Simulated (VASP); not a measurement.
Input of a VASP 6.6.1 run:

File INCAR:

```
SYSTEM = NbTe4Mo
PREC = Accurate ; ENCUT = 520
EDIFF = 1E-7 ; ISMEAR = 0
SIGMA = 0.1 ; LREAL = .FALSE.
LASPH = .TRUE. ; NELM = 100
ALGO = Normal ; ISIF = 2
LWAVE = .FALSE. ; LCHARG = .TRUE.
GGA = PE ; LELF = .TRUE.
LVHAR = .TRUE. ; NBANDS = 34
```

The input KPOINTS:

```
regular mesh
0
G
  6 6 2
  0 0 0
```

Contents of POSCAR:

```
NbTe4Mo
1.0
    3.5920834863     -0.0000000028      0.0000000000
   -1.7960417407      3.1108355531      0.0000000000
    0.0000000000      0.0000000000     15.1219750619
Nb Te Mo
1 4 1
Direct
    0.0000000000      0.0000000000      0.5000000000
    0.6666666667      0.3333333333      0.3753055169
    0.6666666667      0.3333333333      0.8796291911
    0.3333333333      0.6666666667      0.1203708089
    0.3333333333      0.6666666667      0.6246944831
    0.0000000000      0.0000000000      0.0000000000
```

Potentials or basis: VASP PAW PBE potentials, release 64 (Nb_sv, Te, Mo_sv).

Launch:

```bash
$ cat potpaw_PBE.64/Nb_sv/POTCAR potpaw_PBE.64/Te/POTCAR potpaw_PBE.64/Mo_sv/POTCAR > POTCAR
$ mpirun -np 1 vasp_std > vasp.out
```

**Question.** What does it give for the band gap on the k mesh?

**Answer.** Zero (an odd number of electrons rules out a gap without spin polarisation).

**Question.** What does it give for the largest force?

**Answer.** 0.046 eV/Å.

**Question.** What does it give for the pressure?

**Answer.** 0.1 GPa.

Stress tensor (GPa, compression positive):
```
0.08 0.00 0.00
0.00 0.08 0.00
0.00 0.00 0.21
```

Caveat: spin-orbit coupling is left out, which moves the levels of the heavy elements; this functional lacks dispersion, which binds layers or chains, so the pressure and a relaxed spacing across them are unreliable; an odd number of electrons without spin polarisation forces a metal; a magnetic or distorted state may lie lower.

Cost: the PBE single point behind this (6 atoms in its input) took 61 s on one MPI rank of Intel Xeon 6975P-C (Granite Rapids). The host was shared, so the time is rough.
